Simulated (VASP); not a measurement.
TaO3, 4 atoms in the cell. It takes space group Pmmm (No. 47, orthorhombic). Conventional cell: a = 3.334 Å, b = 3.922 Å, c = 4.138 Å, α = 90.00°, β = 90.00°, γ = 90.00°. Ta (site symmetry mmm) has 6 O at 1.67 to 2.07 Å within 2.2 Å. Within 2.7 Å of O (site symmetry mmm) lie 2 Ta at 2.07 Å and 4 O at 2.66 Å. O (site symmetry mmm) has 2 Ta at 1.67 Å within 2.2 Å. Within 2.6 Å of O (site symmetry mmm) lie 2 Ta at 1.96 Å and 4 O at 2.57 Å.  This cell differs from its parent crystal: normal strain along x +0.0550, normal strain along z -0.1500.

* Program: VASP 6.6.1
* Task: single point
* Functional: PBEsol
* Potentials or basis: VASP PAW PBE potentials, release 64 (Ta_pv, O)
* Cutoff: 520 eV
* k mesh: 10 × 10 × 10
* Occupations: gaussian, width 0.15 eV
* Spin: collinear spin, ferromagnetic start
* Starting moments: [0.0, 0.19, 0.19, 0.19] μB
* Dipole correction: no
* Further INCAR settings: ALGO = Normal; EDIFF = 1e-06; NBANDS = 26

Potentials or basis: VASP PAW PBE potentials, release 64 (Ta_pv, O).

Launch:

```sh
$ cat potpaw_PBE.64/Ta_pv/POTCAR potpaw_PBE.64/O/POTCAR > POTCAR
$ mpirun -np 1 vasp_std > vasp.out
```

Hardware: 1 thread of Intel(R) Xeon(R) 6975P-C (Granite Rapids), with other jobs on the host.

Question: How long does it take, and how much memory?

Answer: It took 13 min on 1 thread of Intel(R) Xeon(R) 6975P-C (Granite Rapids), with other jobs on the host, peak memory 0.51 GiB. Counts: scf iterations 62, k points 216.
